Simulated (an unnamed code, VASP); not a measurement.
Al3RuN: VASP beside the unnamed code

```
Al Ru N
1.0
     6.07724    0.00000    0.00000
     0.00000    3.02710    0.00000
     0.00000    0.00000    6.60832
Al Ru N
6 2 2
Cartesian
  5.9489 1.5136 1.3528
  3.1670 1.5136 1.3528
  0.1283 1.5136 5.2555
  2.9103 1.5136 5.2555
  4.5579 0.0000 3.5868
  1.5193 0.0000 3.0215
  1.5193 0.0000 0.1706
  4.5579 0.0000 6.4378
  0.0000 1.5136 3.3042
  3.0386 1.5136 3.3042
```

Change from the starting cell: the structure that the rattled cell fell into.

Alike in both runs: functional PBE; k mesh 6 × 10 × 6; occupations gaussian, width 0.1 eV; no spin polarisation.

The unnamed code relaxed the structure, and its values are those at the end. VASP's run is a single point on that final structure, the one shown.

```csv
,VASP,unnamed code
version,VASP 6.6.1,unnamed code
potentials or method,"VASP PAW PBE potentials, release 64 (Al, Ru_pv, N)","scalar-relativistic, plane waves, PAW"
plane-wave cutoff (eV),520,420
valence electrons in the cell,56,60
```

VASP gave:

* gap on the k mesh at the Fermi level (eV): none
* pressure (GPa): -0.1
* rms of the force components (eV/Å): 0.005

Estimate the unnamed code's values.

gap on the k mesh at the Fermi level (eV): none; pressure (GPa): 0.0; rms of the force components (eV/Å): 0.003.

A gap of «none» marks a metal or a gap that the smearing closes. VASP's potentials hold 56 valence electrons a cell and the unnamed code's 60, so a difference there can come from the potentials and not from the codes.

Cost of the runs:

|  | VASP | unnamed code |
| --- | --- | --- |
| wall time | not given | 51 s |
| run on | 1 core | 1 thread |
| processor | Intel Xeon Platinum 8488C (Sapphire Rapids) | AMD EPYC 7R43 (Zen 3) |
| launch command | `mpirun -np 1 vasp_std > vasp.out` | `dft run input.yaml --threads 1 --pin off --max-ram 2560MiB --backend cpu --events-out ev --progress --plain --runs-dir out` |

Each run was timed once on a host shared with other jobs, which can slow it. The unnamed code's time covers its whole relaxation, of 2 steps. The unnamed code was a development build. These times show the scale of the cost.
